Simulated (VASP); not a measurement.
## Hf5Te: single point with PBE

The system is Hf5Te.

```
Hf Te
1.0
     6.82252    0.00000    0.00000
     0.00000    6.82252    0.00000
     0.00000    0.00000    3.36710
Hf Te
5 1
Direct
  0.74617 0.74617 0.50000
  0.25383 0.25383 0.50000
  0.25383 0.74617 0.50000
  0.74617 0.25383 0.50000
  0.50000 0.50000 0.00000
  0.00000 0.00000 0.00000
```

The cell was generated, and may not be a known phase.

```json
{
  "Program": "VASP 6.6.1",
  "Task": "single point",
  "Functional": "PBE",
  "Potentials or basis": "VASP PAW PBE potentials, release 64 (Hf_pv, Te)",
  "Cutoff": "520 eV",
  "k mesh": "4 × 4 × 6",
  "Occupations": "gaussian, width 0.1 eV",
  "Spin": "no spin polarisation",
  "Dipole correction": "no",
  "Further INCAR settings": "ALGO = Fast; EDIFF = 1e-06; NBANDS = 37"
}
```

```yaml
Pressure: -0.3 GPa
Largest_force: 0.010 eV/Å
Band_gap_on_the_k_mesh: zero (bands 28 and 29 overlap by 0.89 eV)
```

Forces on the atoms (eV/Å):
```
Hf  -0.007 -0.007  0.000
Hf   0.007  0.007  0.000
Hf   0.007 -0.007  0.000
Hf  -0.007  0.007  0.000
Hf   0.000  0.000  0.000
Te   0.000  0.000  0.000
```

Stress tensor (GPa, compression positive):
```
-0.26  0.00  0.00
 0.00 -0.26  0.00
 0.00  0.00 -0.38
```

Levels at points of the mesh, in eV from the Fermi level:
```tsv
k point	band 25	band 26	band 27	band 28	band 29	band 30	band 31	band 32
(0.00, 0.00, 0.00)	-1.16	-0.80	-0.80	-0.42	-0.42	0.49	0.49	1.89
(0.50, 0.00, 0.00)	-1.11	-1.07	-0.83	-0.76	0.28	0.79	1.41	1.54
(0.50, 0.50, 0.00)	-1.18	-0.41	-0.40	-0.40	0.63	0.63	0.65	0.65
(0.00, 0.00, 0.50)	-0.53	-0.41	0.16	0.47	0.47	1.11	1.11	1.93
(0.50, 0.00, 0.50)	-0.90	-0.38	-0.02	0.05	0.06	0.18	0.33	1.05
(0.50, 0.50, 0.50)	-0.60	-0.60	-0.20	-0.20	-0.13	0.22	0.74	0.74
```

Run time: 3.2 min on 1 thread of Intel(R) Xeon(R) Platinum 8259CL CPU @ 2.50GHz (Skylake/Cascade Lake), with other jobs on the host, peak memory 0.33 GiB.

Caveat: spin-orbit coupling is left out, which moves the levels of the heavy elements.
